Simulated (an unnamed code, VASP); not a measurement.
Two plane-wave programs on MgO2

Contents of INCAR:

```
SYSTEM = MgO2
ALGO     = Normal         ! electronic algorithm
EDIFF    = 1E-6           ! SCF threshold, eV
ENCUT    = 840            ! plane-wave cutoff, eV
GGA      = PS             ! functional
GGA_COMPAT= .False.      
ISIF     = 2              ! what is computed and relaxed
ISMEAR   = 0              ! smearing method
LASPH    = .True.         ! aspherical terms in the spheres
LCHARG   = .True.         ! write CHGCAR
LELF     = .True.         ! ELF
LREAL    = .False.        ! projectors in reciprocal space
LVHAR    = .True.       
LWAVE    = .False.        ! write WAVECAR
NBANDS   = 18             ! bands
NELM     = 120            ! most SCF steps
PREC     = Accurate       ! precision mode
SIGMA    = 0.05           ! smearing width, eV
```

File KPOINTS:

```
k-points
0
Gamma
  12 12 12
  0 0 0
```

The input POSCAR:

```
MgO2
1.0
    1.5566181855      0.8987139284      3.5463885580
   -1.5566181855      0.8987139284      3.5463885580
    0.0000000000     -1.7974278569      3.5463885580
Mg O
1 2
Direct
    0.0000000000      0.0000000000      0.0000000000
    0.4287860000      0.4287860000      0.4287860000
    0.5712140000      0.5712140000      0.5712140000
```

Input for the unnamed code:

```yaml
crystal:
  lattice:
    - [1.5566181855, 0.8987139284, 3.546388558]
    - [-1.5566181855, 0.8987139284, 3.546388558]
    - [0.0, -1.7974278569, 3.546388558]
  atoms:
    - { symbol: Mg, position: [0.0, 0.0, 0.0] }
    - { symbol: O, position: [0.428786, 0.428786, 0.428786] }
    - { symbol: O, position: [0.571214, 0.571214, 0.571214] }
basis:
  ecutwfc: 420
kpoints:
  mp_grid: { grid: [12, 12, 12] }
hamiltonian:
  xc: pbesol
scf:
  occupations: { method: gaussian, width: 0.05 }
output:
  forces: true
  stress: true
  eigenvalues: true
  write_density: true
  write_potential: true
  elf: true
  volumetric_format: npy
```

Change from the starting cell: strain -0.030 along x and y, +0.015 along z, atoms carried along.

Alike in both runs: task single point; functional PBEsol; k mesh 12 × 12 × 12; occupations gaussian, width 0.05 eV; no spin polarisation.

```csv
,VASP,unnamed code
version,VASP 6.6.1,unnamed code
potentials or method,"VASP PAW PBE potentials, release 64 (Mg_sv, O)","scalar-relativistic, plane waves, PAW"
plane-wave cutoff (eV),840,420
valence electrons in the cell,22,22
```

```csv
,VASP,unnamed code,unnamed code less VASP
gap on the k mesh at the Fermi level (eV),1.81,1.83,+0.025
least direct gap on the mesh (eV),1.81,1.83,+0.025
pressure (GPa),-0.7,-1.1,-0.35
"traceless stress, the component that is largest in VASP (GPa)",-11.66,-12.26,-0.603
rms of the force components (eV/Å),0.441,0.483,+0.0427
```

VASP's potentials were made for PBE, not for PBEsol. Atom by atom the forces differ by 0.043 eV/Å (rms over components).

Run times:

- unnamed code: 4.6 s of wall time on 1 thread of an Arm Neoverse V2, started by `dft run input.yaml --threads 1 --pin off --max-ram 2560MiB --backend cpu --events-out ev --progress --plain --runs-dir out`.

Each time is that of a single run on a host shared with other jobs, which can slow it. A run may also have computed things that aren't shown. The unnamed code was a development build.
